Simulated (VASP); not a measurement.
A run of VASP 6.6.1 is set up as follows.

POSCAR

```
Ga2O3
1.0
    2.5288850114      1.4600524421      4.5410089290
   -2.5288850114      1.4600524421      4.5410089290
    0.0000000000     -2.9201048842      4.5410089290
Ga O
4 6
Direct
    0.8558408842      0.8558408842      0.8558408842
    0.3558408842      0.3558408842      0.3558408842
    0.1441591158      0.1441591158      0.1441591158
    0.6441591158      0.6441591158      0.6441591158
    0.4468690113      0.0531309887      0.7500000000
    0.0531309887      0.7500000000      0.4468690113
    0.5531309887      0.9468690113      0.2500000000
    0.2500000000      0.5531309887      0.9468690113
    0.9468690113      0.2500000000      0.5531309887
    0.7500000000      0.4468690113      0.0531309887
```

Contents of INCAR.step1:

```
SYSTEM = Ga2O3
  PREC = Accurate
  ENCUT = 600
  ISMEAR = -1
  SIGMA = 0.02
  LREAL = .False.
  LASPH = .True.
  NELM = 60
  GGA = PE
  ALGO = Normal
  EDIFF = 1E-4
  LWAVE = .True.
  LCHARG = .False.
  KPAR = 4
```

File INCAR.step2:

```
SYSTEM = Ga2O3
  PREC = Accurate
  ENCUT = 600
  EDIFF = 1E-7
  ISMEAR = -1
  SIGMA = 0.02
  LREAL = .False.
  LASPH = .True.
  NELM = 60
  ALGO = Normal
  ISIF = 3
  LWAVE = .False.
  LCHARG = .False.
  METAGGA = R2SCAN
  LMIXTAU = .True.
  IBRION = 2
  NSW = 80
  EDIFFG = -0.005
  ISTART = 1
  KPAR = 4
```

KPOINTS

```
regular mesh
0
Gamma
  6 6 6
  0 0 0
```

Potentials or basis: VASP PAW PBE potentials, release 64 (Ga_d, O).

Run with:

```console
$ cat potpaw_PBE.64/Ga_d/POTCAR potpaw_PBE.64/O/POTCAR > POTCAR
$ cp INCAR.step1 INCAR
$ mpirun -np 4 vasp_std > vasp.out
$ cp INCAR.step2 INCAR
$ mpirun -np 4 vasp_std > vasp.out
```

Question: What does it give for the band gap on the k mesh?

Answer: 3.48 eV (least direct gap 3.73 eV).

Question: Estimate the relaxed volume.

Answer: 9.70 Å³/atom.

Question: Estimate the relaxed cell.

Answer: a = 5.334 Å, b = 5.334 Å, c = 5.334 Å, α = 55.85°, β = 55.85°, γ = 55.85°.

Question: Predict the space group after relaxing (to 0.1 Å).

Answer: R-3c (No. 167).

Step by step:
| step | energy change (eV) | largest force (eV/Å) | pressure (GPa) | volume (Å³) |
| --- | --- | --- | --- | --- |
| 1 | 0.0000 | 0.0840 | -7.88 | 100.60 |
| 2 | 0.0015 | 0.0552 | 9.28 | 93.57 |
| 3 | -0.0939 | 0.0675 | 0.09 | 96.99 |
| 4 | -0.0939 | 0.0679 | -0.09 | 97.06 |
| 5 | -0.0946 | 0.0218 | -0.09 | 97.05 |
| 6 | -0.0947 | 0.0154 | -0.09 | 97.04 |
| 7 | -0.0947 | 0.0132 | -0.09 | 97.04 |
| 8 | -0.0947 | 0.0114 | -0.09 | 97.04 |
| 9 | -0.0948 | 0.0064 | 0.10 | 96.97 |
| 10 | -0.0948 | 0.0062 | 0.11 | 96.97 |
| 11 | -0.0948 | 0.0036 | -0.02 | 97.01 |

Caveat: the PAW data sets were made with another functional, which shifts forces and pressure a little. A k mesh can miss the band edges.

Cost: the r2SCAN cell relaxation behind this (10 atoms in its input) took 75 min of wall time on 4 MPI ranks of virtual AMD Turin. The host was shared with other jobs, which can slow a run.
